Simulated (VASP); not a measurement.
Write the native input for VASP 6.6.1 that does the following.

```yaml
Task: single point
Functional: RPBE
Potentials_or_basis: VASP PAW PBE potentials, release 64 (Pt)
Cutoff: 500 eV
k_mesh: 8 × 8 × 8
Occupations: gaussian, width 0.1 eV
Spin: no spin polarisation
Dipole_correction: no
Further_INCAR_settings: ALGO = Normal; EDIFF = 1e-06; NBANDS = 11
```

The structure of Pt lies in POSCAR:

```
Pt
1.0
    0.0000000000      1.9715751800      1.9715751800
    1.9715751800      0.0000000000      1.9715751800
    1.9715751800      1.9715751800      0.0000000000
Pt
1
Direct
    0.0000000000      0.0000000000      0.0000000000
```

One way to write it, as run:

INCAR

```
SYSTEM = Pt
PREC = Accurate ; ENCUT = 500
EDIFF = 1E-6 ; ISMEAR = 0
SIGMA = 0.1 ; LREAL = .FALSE.
LASPH = .TRUE. ; NELM = 120
ALGO = Normal ; ISIF = 2
LWAVE = .FALSE. ; LCHARG = .FALSE.
GGA = RP ; NBANDS = 11
GGA_COMPAT = .FALSE.
```

KPOINTS

```
Automatic mesh
0
G
  8 8 8
  0 0 0
```

Potentials or basis: VASP PAW PBE potentials, release 64 (Pt).

The run is started by

```console
$ cat potpaw_PBE.64/Pt/POTCAR > POTCAR
$ mpirun -np 1 vasp_std > vasp.out
```

It gave:

* Pressure: 8.3 GPa
* Band gap on the k mesh: zero (bands 5 and 6 overlap by 2.16 eV)

Caveat: the cell stands under pressure; the PAW data sets were made with another functional, which shifts forces and pressure a little; spin-orbit coupling is left out, which moves the levels of the heavy elements.

Run time: 4.4 s on 1 thread of Intel Xeon 8481C, with other jobs on the host, peak memory 0.12 GiB.
